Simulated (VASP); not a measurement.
A run of VASP 6.6.1:

Contents of INCAR:

```
SYSTEM = PtICl
ALGO     = Normal         ! electronic algorithm
EDIFF    = 1E-7           ! SCF threshold, eV
EDIFFG   = -0.08          ! ionic threshold
ENCUT    = 600            ! plane-wave cutoff, eV
GGA      = PE             ! functional
IBRION   = 2              ! ionic algorithm
ISIF     = 3              ! what is computed and relaxed
ISMEAR   = 0              ! smearing method
LASPH    = .True.         ! aspherical terms in the spheres
LCHARG   = .False.        ! write CHGCAR
LREAL    = .False.        ! projectors in reciprocal space
LWAVE    = .False.        ! write WAVECAR
NELM     = 100            ! most SCF steps
NSW      = 36             ! ionic steps
PREC     = Accurate       ! precision mode
SIGMA    = 0.15           ! smearing width, eV
```

File KPOINTS:

```
k-points
0
Gamma
  3 2 2
  0 0 0
```

Contents of POSCAR:

```
PtICl
1.0
    3.8118801600      0.0000000000      0.0000000000
    0.0000000000      5.3361516300      0.0000000000
   -0.0734054900      0.0000000000      8.2466761500
Pt I Cl
2 2 2
Direct
    0.2487102900      0.2500000000      0.3941482900
    0.7512897100      0.7500000000      0.6058517100
    0.7532644400      0.2500000000      0.6254183100
    0.2467355600      0.7500000000      0.3745816900
    0.7438560300      0.2500000000      0.1602881600
    0.2561439700      0.7500000000      0.8397118400
```

Potentials or basis: VASP PAW PBE potentials, release 64 (Pt, I, Cl).

Command:

```bash
$ cat potpaw_PBE.64/Pt/POTCAR potpaw_PBE.64/I/POTCAR potpaw_PBE.64/Cl/POTCAR > POTCAR
$ mpirun -np 1 vasp_std > vasp.out
```

Hardware: 1 thread of Intel Xeon 8259CL (shared host).

Question: Estimate the wall time of this run.

Answer: Run time: 12 min on 1 thread of Intel Xeon 8259CL, on a shared host, peak memory 0.35 GiB. Counts: scf iterations 109, k points 8, ion steps 10.
